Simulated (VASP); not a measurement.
Input of a VASP 6.6.1 run:

INCAR

```
SYSTEM = La8Ga7O24
PREC = Accurate
ENCUT = 520
EDIFF = 1E-6
ISMEAR = -1
SIGMA = 0.05
LREAL = Auto
LASPH = .TRUE.
NELM = 150
ALGO = Normal
ISIF = 2
LWAVE = .FALSE.
LCHARG = .FALSE.
ISPIN = 2
MAGMOM = 0 0 0 0 0 0 0 0 0 0 0 0 0 0 0 0.167 0.167 0 0 0 0 0 0 0.167 0 0 0 0.167 0 0 0 0.167 0 0.167 0 0 0 0 0
LORBIT = 11
NUPDOWN = 1.0
LMAXMIX = 6
GGA = PS
NBANDS = 190
ISYM = 0
```

Contents of KPOINTS:

```
Automatic mesh
0
Gamma
  1 1 1
  0.25 0.25 0.25
```

File POSCAR:

```
La8Ga7O24
1.0
    7.7293080000      0.0000000000      0.0000000000
    0.0000000000      7.7293080000      0.0000000000
    0.0000000000      0.0000000000      7.7293080000
La Ga O
8 7 24
Direct
    0.0190590000      0.9895160000      0.0026050000
    0.9986200000      0.0280180000      0.4903720000
    0.0282160000      0.4808030000      0.0100490000
    0.9835740000      0.5090710000      0.5006860000
    0.5149650000      0.9927900000      0.0002450000
    0.4722270000      0.0187790000      0.4902590000
    0.5024080000      0.4749580000      0.0081310000
    0.4804360000      0.5095690000      0.4971490000
    0.2500390000      0.2500710000      0.7505230000
    0.2495690000      0.7502840000      0.2505250000
    0.2500870000      0.7497370000      0.7497250000
    0.7493850000      0.2504710000      0.2502130000
    0.7494810000      0.2501460000      0.7499400000
    0.7505770000      0.7509540000      0.2500810000
    0.7499720000      0.7510360000      0.7497860000
    0.2197800000      0.2240710000      0.9909880000
    0.2777180000      0.2747850000      0.5083150000
    0.2862810000      0.7853820000      0.9987430000
    0.2149010000      0.7123660000      0.5012680000
    0.7796260000      0.2916530000      0.9984100000
    0.7187010000      0.2099570000      0.5016250000
    0.6982550000      0.7189120000      0.9997700000
    0.8023700000      0.7835170000      0.5002600000
    0.9889490000      0.2814740000      0.2847420000
    0.9980330000      0.2797990000      0.7130540000
    0.9983320000      0.7202860000      0.2073390000
    0.0006210000      0.7184350000      0.7979050000
    0.5095680000      0.2221130000      0.2155940000
    0.5014900000      0.2210170000      0.7865150000
    0.5020020000      0.7794470000      0.2921800000
    0.4994490000      0.7820750000      0.7021310000
    0.2223160000      0.9903660000      0.2798920000
    0.2192780000      0.9978500000      0.7141770000
    0.2795750000      0.5096130000      0.2195800000
    0.2809090000      0.5018630000      0.7850390000
    0.7781160000      0.9989820000      0.2093530000
    0.7820070000      0.0007640000      0.7934480000
    0.7217490000      0.5028070000      0.2910840000
    0.7177940000      0.5005680000      0.7069150000
```

Potentials or basis: VASP PAW PBE potentials, release 64 (La, Ga_d, O).

Command:

```sh
$ cat potpaw_PBE.64/La/POTCAR potpaw_PBE.64/Ga_d/POTCAR potpaw_PBE.64/O/POTCAR > POTCAR
$ mpirun -np 1 vasp_std > vasp.out
```

(1) Estimate the largest force.

(2) Predict the pressure.

Results:

(1) 0.262 eV/Å.

(2) 2.8 GPa.

Caveat: the k points lie up to 0.41 Å⁻¹ apart; the PAW data sets were made with another functional, which shifts forces and pressure a little; the total moment is fixed, so each spin has its own Fermi level and the state may be an excited one.

The PBEsol single point behind this (39 atoms in its input) took 50 min on one MPI rank of Intel Xeon Platinum 8259CL (Skylake/Cascade Lake). The host was shared, so the time is rough.
